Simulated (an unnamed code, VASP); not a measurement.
**Two plane-wave programs on Ga2BSb3**

Contents of INCAR:

```
  PREC = Accurate
  ENCUT = 600
  EDIFF = 1E-6
  ISMEAR = 0
  SIGMA = 0.1
  LREAL = F
  LASPH = T
  NELM = 60
  ALGO = Normal
  ISIF = 3
  LWAVE = F
  LCHARG = F
  GGA = PE
  IBRION = 2
  NSW = 90
  EDIFFG = -0.04
```

Contents of KPOINTS:

```
Automatic mesh
0
Gamma
  3 3 4
```

Contents of POSCAR:

```
Ga2BSb3
1.0
    5.8306751900      0.0000000000      0.0000000000
   -2.9153375900      5.0495128300      0.0000000000
    0.0000000000      0.0000000000      4.8048741600
Ga B Sb
2 1 3
Direct
    0.3333333300      0.6666666700      0.8517562800
    0.6666666700      0.3333333300      0.1482437200
    0.0000000000      0.0000000000      0.5000000000
    0.5000000000      0.0000000000      0.5000000000
    0.0000000000      0.5000000000      0.5000000000
    0.5000000000      0.5000000000      0.5000000000
```

Input for the unnamed code:

```yaml
crystal:
  lattice:
    - [5.83067519, 0.0, 0.0]
    - [-2.91533759, 5.04951283, 0.0]
    - [0.0, 0.0, 4.80487416]
  atoms:
    - { symbol: Ga, position: [0.33333333, 0.66666667, 0.85175628] }
    - { symbol: Ga, position: [0.66666667, 0.33333333, 0.14824372] }
    - { symbol: B, position: [0.0, 0.0, 0.5] }
    - { symbol: Sb, position: [0.5, 0.0, 0.5] }
    - { symbol: Sb, position: [0.0, 0.5, 0.5] }
    - { symbol: Sb, position: [0.5, 0.5, 0.5] }
basis:
  ecutwfc: 420
kpoints:
  mp_grid: { grid: [3, 3, 4] }
hamiltonian:
  xc: pbe
scf:
  occupations: { method: gaussian, width: 0.1 }
  lower_state_search: "off"
output:
  forces: true
  stress: true
  eigenvalues: true
relax:
  adjacent_minimum: "off"
  f_tol: 0.04
  max_steps: 70
  cell: { stress_tol: 0.4 }
```

Alike in both runs: task relaxation of cell and atoms; functional PBE; k mesh 3 × 3 × 4; occupations gaussian, width 0.1 eV; no spin polarisation.

|  | VASP | unnamed code |
| --- | --- | --- |
| version | VASP 6.6.1 | unnamed code |
| potentials or method | VASP PAW PBE potentials, release 64 (Ga_d, B, Sb), cutoff 600 eV | scalar-relativistic, plane waves, PAW |
| valence electrons in the cell | 44 | 74 |

```tsv
	VASP	unnamed code	unnamed code less VASP
gap on the k mesh at the Fermi level, each at its own relaxed structure (eV)	none	none	-
relaxed volume (Å³/atom)	30.05	28.55	-1.494
relaxed cell length with the largest relative difference (Å)	5.925	5.496	-0.4295
```

A gap of «none» marks a metal or a gap that the smearing closes. One of these differences is far larger than is usual between the two programs; its cause wasn't traced. VASP's potentials hold 44 valence electrons a cell and the unnamed code's 74, so a difference there can come from the potentials and not from the codes.

The k mesh is coarse, so the values compare programs but aren't converged. Neither program's run includes spin-orbit coupling. Noted on VASP's run: the volume moved by over 15 %.

Cost of the runs:

- unnamed code: 82 s of wall time on 1 thread of an Intel Xeon at 2.7 GHz, started by `dft run input.yaml --threads 1 --pin off --max-ram 2560MiB --backend cpu --events-out ev --progress --plain --runs-dir out`.

Each time is that of a single run on a shared host, so it is rough. The unnamed code's time covers its whole relaxation, of 9 steps. The unnamed code was a development build.
